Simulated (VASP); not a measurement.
Crystal: YN.

```
Y N
1.0
     0.00000    2.69993    2.69993
     2.69993    0.00000    2.69993
     2.69993    2.69993    0.00000
Y N
1 1
Direct
  0.00000 0.00000 0.00000
  0.25000 0.25000 0.25000
```

Base run:

```yaml
Program: VASP 6.6.1
Functional: PBEsol
Potentials_or_basis: VASP PAW PBE potentials, release 64 (Y_sv, N)
Cutoff: 600 eV
k_mesh: 9 × 9 × 9
Occupations: fermi-dirac, width 0.05 eV
Spin: no spin polarisation
```

Its results: band gap on the k mesh 1.84 eV (least direct gap 2.22 eV); pressure -9.8 GPa.

The run is repeated on the same cell with these changes: functional from PBEsol to r2SCAN; cutoff from 600 eV to 660 eV. What comes out?

Band gap on the k mesh 2.38 eV (least direct gap 2.66 eV); pressure -7.6 GPa.

Caveats: the cell stands under tension; the PAW data sets were made with another functional, which shifts forces and pressure a little; an odd mesh through Γ misses points on the zone boundary, where band edges can lie.

Wall time of the runs with 2 atoms in the input: PBEsol single point, 11 s; r2SCAN single point, 72 s. They ran on one MPI rank of AMD EPYC 9R45 (Zen 5). The times give a sense of scale, and aren't a controlled comparison. The hosts were shared with other jobs, which can slow a run.
